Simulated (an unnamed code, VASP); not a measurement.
SiNi: VASP beside the unnamed code

```
Ni Si
1.0
     2.88270    0.00000    0.00000
     0.00000    3.21336    0.00000
     0.00000    0.00000    4.58196
Ni Si
2 2
Direct
  0.50000 0.50000 0.34250
  0.00000 0.00000 0.65750
  0.50000 0.50000 0.84314
  0.00000 0.00000 0.15686
```

Change from the starting cell: volume scaled by 0.94.

Alike in both runs: task single point; functional PBEsol; k mesh 9 × 8 × 6; occupations fermi-dirac, width 0.05 eV; collinear spin.

|  | VASP | unnamed code |
| --- | --- | --- |
| version | VASP 6.6.1 | unnamed code |
| potentials or method | VASP PAW PBE potentials, release 64 (Ni, Si), cutoff 520 eV | all-electron LAPW, scalar-relativistic |

```csv
,VASP,unnamed code,unnamed code less VASP
gap on the k mesh at the Fermi level (eV),none,none,-
pressure (GPa),14.9,14.6,-0.27
"traceless stress, the component that is largest in VASP (GPa)",2.07,1.88,-0.187
rms of the force components (eV/Å),0.109,0.104,-0.0051
net moment per atom (μB),0.00,0.00,0.000
```

VASP's potentials were made for PBE, not for PBEsol. Atom by atom the forces differ by 0.006 eV/Å (rms over components). A gap of «none» marks a metal or a gap that the smearing closes. The unnamed code ran all-electron here, and VASP with PAW potentials.

Run times:

- unnamed code: 32 s of wall time on 4 threads of an Intel Xeon Platinum 8375C (Ice Lake), started by `dft run input.yaml --threads 4 --pin off --max-ram 12288MiB --backend cpu --events-out ev --progress --plain --runs-dir out`.

Each run was timed once on a shared host, so it is rough. A time includes anything else that the run computed. The unnamed code was a development build.
